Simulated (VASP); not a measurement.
## Al: single point with PBE+D3(BJ)

Al:

```
Al
1.0
     2.89320    0.00000    0.00000
    -1.44660    2.50558    0.00000
     0.00000    0.00000   11.23710
Al
4
Direct
  0.00000 0.00000 0.00000
  0.33333 0.66667 0.25000
  0.00000 0.00000 0.50000
  0.66667 0.33333 0.75000
```

This isn't the form of Al at room conditions, which is fcc.

```
Program                : VASP 6.6.1
Task                   : single point
Functional             : PBE
Dispersion             : D3(BJ)
Potentials or basis    : VASP PAW PBE potentials, release 64 (Al)
Cutoff                 : 520 eV
k mesh                 : 18 × 18 × 4
Occupations            : gaussian, width 0.15 eV
Spin                   : no spin polarisation
Dipole correction      : no
Further INCAR settings : ALGO = Fast; EDIFF = 1e-06; NBANDS = 14
```

```json
{
  "Pressure": "-10.4 GPa",
  "Band gap on the k mesh": "zero (bands 6 and 7 overlap by 3.52 eV)",
  "Dispersion energy per atom": "-0.271 eV"
}
```

Stress tensor (GPa, compression positive):
```
 -9.28   0.00   0.00
  0.00  -9.28   0.00
  0.00   0.00 -12.73
```

Levels at points of the mesh, in eV from the Fermi level:
| k point | band 4 | band 5 | band 6 | band 7 | band 8 | band 9 |
| --- | --- | --- | --- | --- | --- | --- |
| (0.00, 0.00, 0.00) | -5.87 | -4.26 | 0.60 | 0.60 | 7.62 | 8.32 |
| (0.50, 0.00, 0.00) | -3.00 | -2.67 | -2.63 | -0.27 | 0.00 | 1.14 |
| (0.00, 0.00, 0.50) | -7.21 | -2.39 | -2.39 | 4.09 | 4.09 | 11.76 |
| (0.50, 0.00, 0.50) | -3.64 | -1.68 | -1.68 | -1.25 | -1.25 | 2.88 |

It took 2.5 min on 1 thread of Intel(R) Xeon(R) Platinum 8259CL CPU @ 2.50GHz (Skylake/Cascade Lake), on a shared host, peak memory 0.26 GiB.

Caveat: the cell stands under tension.
